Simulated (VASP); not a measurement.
Write the native input for VASP 6.6.1 that does the following.

| Item | Value |
| --- | --- |
| Task | single point |
| Functional | LDA |
| Potentials or basis | VASP PAW LDA potentials, release 64 (Se) |
| Cutoff | 520 eV |
| k mesh | 16 × 16 × 16 |
| Occupations | gaussian, width 0.15 eV |
| Spin | no spin polarisation |
| Dipole correction | no |
| Further INCAR settings | ALGO = Normal; EDIFF = 1e-07; NBANDS = 9 |

The structure of Se lies in POSCAR:

```
Se
1.0
    2.8527214653      0.0000000000      0.0000000000
    0.0000000000      2.8527214653      0.0000000000
    0.0000000000      0.0000000000      2.8948799106
Se
1
Direct
    0.0000000000      0.0000000000      0.0000000000
```

This isn't the form of Se at room conditions, which is trigonal, of chains.

This cell differs from its parent crystal: strain +0.015 along x and y, +0.030 along z.

These files were run (other wordings do the same):

INCAR

```
SYSTEM = Se
PREC = Accurate
ENCUT = 520
EDIFF = 1E-7
ISMEAR = 0
SIGMA = 0.15
LREAL = .FALSE.
LASPH = .TRUE.
NELM = 60
ALGO = Normal
ISIF = 2
LWAVE = .FALSE.
LCHARG = .TRUE.
GGA = CA
LELF = .TRUE.
LVHAR = .TRUE.
NBANDS = 9
```

KPOINTS

```
regular mesh
0
G
  16 16 16
  0 0 0
```

Potentials or basis: VASP PAW LDA potentials, release 64 (Se).

Launch:

```sh
$ cat potpaw_LDA.64/Se/POTCAR > POTCAR
$ mpirun -np 1 vasp_std > vasp.out
```

It gave:

```yaml
Pressure: -6.9 GPa
Band_gap_on_the_k_mesh: zero (bands 3 and 4 overlap by 5.70 eV)
```

Caveat: the cell differs from its parent crystal (strain +0.015 along x and y, +0.030 along z); the cell stands under tension.

Run time: 24 s on 1 thread of Intel Xeon 8481C (shared host), peak memory 0.19 GiB.
